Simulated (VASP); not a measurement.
Here is a VASP 6.6.1 calculation.

Contents of POSCAR:

```
Ni
1.0
    2.3467484823      0.0000000000      0.0000000000
   -1.1733742412      2.0323438020      0.0000000000
    0.0000000000      0.0000000000      7.6972135221
Ni
4
Direct
    1.0000000000      0.0000000000      0.0000000000
    1.0000000000      0.0000000000      0.5000000000
    0.3333333333      0.6666666667      0.2500000000
    0.6666666667      0.3333333333      0.7500000000
```

The input INCAR.step1:

```
SYSTEM = Ni
PREC = Accurate ; ENCUT = 520
ISMEAR = -1 ; SIGMA = 0.1
LREAL = .FALSE. ; LASPH = .TRUE.
NELM = 100 ; NBANDS = 28
GGA = PE ; ALGO = Normal
EDIFF = 1E-4 ; LWAVE = .TRUE.
LCHARG = .FALSE.
```

INCAR.step2

```
SYSTEM = Ni
PREC = Accurate ; ENCUT = 520
EDIFF = 1E-6 ; ISMEAR = -1
SIGMA = 0.1 ; LREAL = .FALSE.
LASPH = .TRUE. ; NELM = 100
ALGO = Normal ; ISIF = 2
LWAVE = .FALSE. ; LCHARG = .FALSE.
METAGGA = R2SCAN ; LMIXTAU = .TRUE.
NBANDS = 28 ; ISTART = 1
```

File KPOINTS:

```
regular mesh
0
G
  17 17 5
  0 0 0
```

Potentials or basis: VASP PAW PBE potentials, release 64 (Ni).

Command:

```bash
$ cat potpaw_PBE.64/Ni/POTCAR > POTCAR
$ cp INCAR.step1 INCAR
$ mpirun -np 1 vasp_std > vasp.out
$ cp INCAR.step2 INCAR
$ mpirun -np 1 vasp_std > vasp.out
```

(1) Estimate the band gap on the k mesh.

(2) Estimate the pressure.

Answers

(1) zero (bands 20 and 21 overlap by 0.79 eV).

(2) 39.9 GPa.

Caveat: the cell stands under pressure; the PAW data sets were made with another functional, which shifts forces and pressure a little; the run has no spin polarisation.

Run time: the r2SCAN single point behind this (4 atoms in its input) needed 5.5 min of wall time on one MPI rank of Intel Xeon Platinum 8488C (Sapphire Rapids). The host was shared with other jobs.
